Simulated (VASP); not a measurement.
# SnC2 (R-3m) in VASP: relaxation of cell and atoms with PBE

Aim: the relaxation of cell and atoms of SnC2 with PBE.

All numbers are computed with VASP 6.6.1; they aren't measurements. Logs are shortened: lines on timing, memory, paths and dates and some standing lists are left out, and cuts for length are marked.

### 1 The cell of the first run

It takes space group R-3m (No. 166, trigonal). Conventional cell: a = 4.763 Å, b = 4.763 Å, c = 9.671 Å, α = 90.00°, β = 90.00°, γ = 120.00°. Within 3.8 Å of Sn (site symmetry -3m) lie 12 C at 2.90 to 3.59 Å. Within 1.9 Å of C (site symmetry 3m) lie 1 C at 1.39 Å.

The cell was generated, and may not be a known phase.

### 2 Relaxation of cell and atoms, PBE

INCAR

```
SYSTEM = SnC2
PREC = Accurate ; ENCUT = 600
EDIFF = 1E-7 ; ISMEAR = 0
SIGMA = 0.2 ; LREAL = .False.
LASPH = .True. ; NELM = 120
ALGO = Normal ; ISIF = 3
LWAVE = .False. ; LCHARG = .False.
GGA = PE ; IBRION = 2
NSW = 36 ; EDIFFG = -0.08
GGA_COMPAT = .False. ; NELMIN = 4
```

KPOINTS

```
Automatic mesh
0
Gamma
  5 5 5
  0 0 0
```

POSCAR

```
SnC2
1.0
    2.3813937900      1.3748983500      3.2237645600
   -2.3813937900      1.3748983500      3.2237645600
    0.0000000000     -2.7497967000      3.2237645600
Sn C
1 2
Direct
    0.5000000000      0.5000000000      0.5000000000
    0.0716189600      0.0716189600      0.0716189600
    0.9283810400      0.9283810400      0.9283810400
```

Potentials or basis: VASP PAW PBE potentials, release 64 (Sn_d, C).

Started as:

```console
> cat potpaw_PBE.64/Sn_d/POTCAR potpaw_PBE.64/C/POTCAR > POTCAR
> mpirun -np 1 vasp_std > vasp.out
```

OUTCAR:

```text
SYSTEM = SnC2
   PREC = Accurate
   ENCUT = 600
   EDIFF = 1E-7
   ISMEAR = 0
   LREAL = .False.
   LASPH = .True.
   NELM = 120
   ISIF = 3
   GGA = PE
   IBRION = 2
   NSW = 36
   EDIFFG = -0.08
   NELMIN = 4

 ion  position               nearest neighbor table
   1  0.500  0.500  0.500-   2 2.90   2 2.90   3 2.90   3 2.90   2 2.90   3 2.90
   2  0.072  0.072  0.072-   3 1.39   1 2.90   1 2.90   1 2.90
   3  0.928  0.928  0.928-   2 1.39   1 2.90   1 2.90   1 2.90

  LATTYP: Found a trigonal (rhomboedric) cell.
 ALAT       =     4.2372207672
 COS(alpha) =     0.3682718242

  Lattice vectors:

 A1 = (   2.3813937900,   1.3748983500,   3.2237645600)
 A2 = (  -2.3813937900,   1.3748983500,   3.2237645600)
 A3 = (   0.0000000000,  -2.7497967000,   3.2237645600)

Analysis of symmetry for initial positions (statically):
=====================================================================
 Subroutine PRICEL returns:
 Original cell was already a primitive cell.

 Routine SETGRP: Setting up the symmetry group for a
 trigonal (rhombohedral) supercell.

 Subroutine GETGRP returns: Found 12 space group operations
 (whereof 12 operations were pure point group operations)
 out of a pool of 12 trial point group operations.

The static configuration has the point symmetry D_3d.

Analysis of symmetry for dynamics (positions and initial velocities):
=====================================================================
 Subroutine PRICEL returns:
 Original cell was already a primitive cell.

 Routine SETGRP: Setting up the symmetry group for a
 trigonal (rhombohedral) supercell.

 Subroutine GETGRP returns: Found 12 space group operations
 (whereof 12 operations were pure point group operations)
 out of a pool of 12 trial point group operations.

The dynamic configuration has the point symmetry D_3d.

 Subroutine INISYM returns: Found 12 space group operations
 (whereof 12 operations are pure point group operations),
 and found     1 'primitive' translations

----------------------------------------------------------------------------------------

                                     Primitive cell

  volume of cell :      63.3310

  direct lattice vectors                    reciprocal lattice vectors
     2.381393790  1.374898350  3.223764560     0.209961075  0.121221083  0.103398783
    -2.381393790  1.374898350  3.223764560    -0.209961075  0.121221083  0.103398783
     0.000000000 -2.749796700  3.223764560     0.000000000 -0.242442166  0.103398783

  length of vectors
[... 81 lines left out ...]
   NSW    =     36    number of steps for IOM
   IBRION =      2    ionic relax: 0-MD 1-quasi-New 2-CG
   NFREE  =      1    steps in history (QN), initial steepest desc. (CG)
   ISIF   =      3    stress and relaxation
   ISYM   =      2    0-nonsym 1-usesym 2-fastsym
   POTIM  = 0.5000    time-step for ionic-motion
   TEBEG  =    0.0;   TEEND  =   0.0 temperature during run
   PSTRESS=    0.0 pullay stress
   NELECT =      22.0000    total number of electrons
   NUPDOWN=      -1.0000    fix difference up-down
   EMIN   =  10.00;   EMAX   =-10.00  energy-range for DOS
   EFERMI =   0.00;   METHOD = LEGACY
   ISMEAR =     0;   SIGMA  =   0.20  broadening in eV -4-tet -1-fermi 0-gaus
   EFERMI_NEDOS =   21; number of points for ismear=-14 and -15
   IALGO  =     38    algorithm
   IMIX   =      4    mixing-type and parameters
     AMIX     =   0.40;   BMIX     =  1.00
     AMIX_MAG =   1.60;   BMIX_MAG =  1.00
  volume/ion in A,a.u.               =      21.11       142.46
  Fermi-wavevector in a.u.,A,eV,Ry     =   1.150828  2.174749 18.019612  1.324404
  Thomas-Fermi vector in A             =   2.287489
   LORBIT       =      0    0 simple, 1 ext, 2 COOP (PROOUT), +10 PAW based schemes
   GGA     = PE    functional components
   LHFCALC =     F    Hartree Fock is set to
   AEXX    =    0.0000 exact exchange contribution
   IVDW    =     0    specifies the selected vdW correction
   LEPSILON=     F    determine dielectric tensor
   LRPA    =     F    only Hartree local field effects (RPA)
 conjugate gradient relaxation of ions
 non-spin polarized calculation
 Gauss-broadening in eV      SIGMA  =   0.20
  energy-cutoff  :      600.00
  volume of cell :       63.33
 maximum number of plane-waves:      2137
 NGX is ok and might be reduce to    36

--------------------------------------- Ionic step        1  -------------------------------------------

 number of electron      21.9999996 magnetization

 Free energy of the ion-electron system (eV)
  ---------------------------------------------------
  ext. energy  EPLUGINS =         0.00000000
  ---------------------------------------------------
  free energy    TOTEN  =       -17.16123484 eV

  energy without entropy =      -17.15464657  energy(sigma->0) =      -17.15794071

------------------------ aborting loop because EDIFF is reached ----------------------------------------

  FORCE on cell =-STRESS in cart. coord.  units (eV):
  Direction    XX          YY          ZZ          XY          YZ          ZX
  --------------------------------------------------------------------------------------
  -------------------------------------------------------------------------------------
  Total       -4.0746540     -4.0746540     -7.0004731      0.0000000      0.0000000      0.0000000
  in kB     -103.0825006   -103.0825013   -177.1012395      0.0000000      0.0000000      0.0000000
  external PRESSURE =    -127.7554138 kB  Pullay stress =       0.0000000 kB
[... 781 lines left out ...]
      2     -17.0011      2.00000
      3     -16.9983      2.00000
      4     -16.9363      2.00000
      5     -16.9314      2.00000
      6      -9.0236      2.00000
      7      -3.3512      2.00000
      8       0.3183      2.00000
      9       1.2971      2.00000
     10       2.2565      2.00000
     11       3.6808      2.00000
     12       4.8925      0.03800
     13       5.8606      0.00000
     14       7.8300      0.00000
     15      10.5171      0.00000

[... ionic steps 4 to 21 ...]

--------------------------------------- Ionic step       22  -------------------------------------------

 number of electron      22.0000000 magnetization

------------------------ aborting loop because EDIFF is reached ----------------------------------------
[... 69 lines left out ...]
--------------------------------------- Ionic step       24  -------------------------------------------

 number of electron      22.0000000 magnetization

 Free energy of the ion-electron system (eV)
  ---------------------------------------------------
  ext. energy  EPLUGINS =         0.00000000
  ---------------------------------------------------
  free energy    TOTEN  =       -19.34231044 eV

  energy without entropy =      -19.33508929  energy(sigma->0) =      -19.33869987

 E-fermi :   7.1873     XC(G=0): -10.8765

 val. band max:        6.9961370883   @ k =  -0.4000   0.4000   0.4000
 cond. band min:       7.4157162397   @ k =   0.4000   0.0000   0.0000
 fundamental gap:      0.4195791515
 Fermi energy:         7.1872752582
[... 370 lines left out ...]
  FREE ENERGIE OF THE ION-ELECTRON SYSTEM (eV)
  ---------------------------------------------------
  free  energy   TOTEN  =       -19.3423104428 eV

  energy  without entropy=      -19.3350892903  energy(sigma->0) =      -19.33869987

 reached required accuracy - stopping structural energy minimisation
```

OSZICAR:

```text
N       E                     dE             d eps       ncg     rms          rms(c)
DAV:   1     0.140818631761E+03    0.14082E+03   -0.12045E+04   570   0.192E+03
DAV:   2    -0.524281102077E+01   -0.14606E+03   -0.14346E+03   640   0.409E+02
DAV:   3    -0.197363816175E+02   -0.14494E+02   -0.14378E+02   745   0.112E+02
[... 266 lines left out ...]
DAV:   3    -0.193423137311E+02    0.13942E-03   -0.58406E-04   717   0.329E-01    0.185E-02
DAV:   4    -0.193423110894E+02    0.26417E-05   -0.61439E-05   677   0.669E-02    0.907E-03
DAV:   5    -0.193423099915E+02    0.10979E-05   -0.42643E-06   896   0.324E-02    0.266E-03
DAV:   6    -0.193423104179E+02   -0.42639E-06   -0.70858E-07   689   0.128E-02    0.926E-04
DAV:   7    -0.193423104428E+02   -0.24873E-07   -0.27080E-08   334   0.287E-03
  24 F= -.19342310E+02 E0= -.19338700E+02  d E =-.107547E-02
```

CONTCAR:

```text
SnC2
   1.00000000000000
     1.7326167935241712    1.0003267728214857    3.9390728869809815
    -1.7326167935241712    1.0003267728214857    3.9390728869809815
    -0.0000000000000000   -2.0006535456429715    3.9390728869809815
  Sn              C
     1     2
Direct
     0.5000000000000000    0.5000000000000000    0.5000000000000000
     0.0559738515261773    0.0559738515261773    0.0559738515261773
     0.9440261484738225    0.9440261484738225    0.9440261484738225

  0.00000000E+00  0.00000000E+00  0.00000000E+00
  0.00000000E+00  0.00000000E+00  0.00000000E+00
  0.00000000E+00  0.00000000E+00  0.00000000E+00
```

It took 6.9 min on 1 thread of Intel Xeon (Emerald Rapids), shared host; peak memory 0.23 GiB.

What came out:

```yaml
Free_energy: -19.3423 eV
Relaxed_volume: 13.65 Å³/atom
Relaxed_cell: a = 4.418 Å, b = 4.418 Å, c = 4.418 Å, α = 46.18°, β = 46.18°, γ = 46.18°
Space_group_after_relaxing_to_0.1_Å: R-3m (No. 166)
Pressure_after_relaxing: 0.1 GPa
Largest_force_after_relaxing: 0.006 eV/Å
Band_gap_on_the_k_mesh: zero (bands 11 and 12 overlap by 3.80 eV)
```

Forces in eV/Å, atoms in the order of the input:
```
Sn   0.000  0.000  0.000
C    0.000  0.000 -0.006
C    0.000  0.000  0.006
```

Final structure:
```yaml
crystal:
  lattice:
    - [1.73262, 1.00033, 3.93907]
    - [-1.73262, 1.00033, 3.93907]
    - [0.00000, -2.00065, 3.93907]
  atoms:
    - { symbol: Sn, position: [0.50000, 0.50000, 0.50000] }
    - { symbol: C, position: [0.05597, 0.05597, 0.05597] }
    - { symbol: C, position: [0.94403, 0.94403, 0.94403] }
```

Levels at points of the mesh, in eV from the Fermi level:
```tsv
k point	band 7	band 8	band 9	band 10	band 11	band 12	band 13	band 14	band 15
(0.00, 0.00, 0.00)	-8.50	-6.79	-2.43	-2.43	3.41	3.41	3.69	5.58	7.15
```

Caveat: the volume moved by over 15 % at a fixed basis, so the end points are rough; spin-orbit coupling is left out, which moves the levels of the heavy elements.

The gap in the log of VASP goes by the Fermi energy; the results here count the filled bands.